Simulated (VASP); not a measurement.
Runs of VASP 6.6.1 on Dy3Br. The structure is that of space group Fm-3m (No. 225), or close to it. The cells are those of the table. The cell was generated, and may not be a known phase.

```tsv
task	cell	k mesh	gap on the mesh (eV)	pressure (GPa)	relaxed volume (Å³/atom)
relaxation of cell and atoms	relaxed from a = 5.528 Å, angles 60.0°, 4 atoms	10 × 10 × 10	none	0.0	30.00
single point	a = 5.671 Å, angles 60.0°, 4 atoms	4 × 4 × 4	none	(a)	-
single point	a = 5.528 Å, angles 60.0°, 4 atoms	10 × 10 × 10	none	0.2	-
relaxation of cell and atoms	relaxed from a = 5.671 Å, angles 60.0°, 4 atoms	10 × 10 × 10	none	0.0	30.03
```

Alike in all rows: level PBE; potentials or basis VASP PAW PBE potentials, release 64 (Dy_3, Br), 4f in core; no spin polarisation; cutoff (eV) 500; smearing gaussian 0.1 eV.

Problem. Estimate the missing entries.

Solution. (a) -2.2.

Caveats: spin-orbit coupling is left out, which moves the levels of the heavy elements; the 4f electrons are frozen in the core, so they carry no moment and show no levels; the run has no spin polarisation.

A k mesh can miss the band edges, and the runs leave out spin-orbit coupling on Br, Dy.

A gap of «none» marks levels without a gap at the run's occupations.

Wall times with 4 atoms in the input: PBE single point (2 runs), 20 to 72 s each; PBE cell relaxation (2 runs), 1.8 to 3.1 min each. They ran on one MPI rank of Intel Xeon 6975P-C (Granite Rapids). Launch command: `mpirun -np 1 vasp_std > vasp.out`. The times give a sense of scale, and aren't a controlled comparison. The hosts were shared with other jobs.
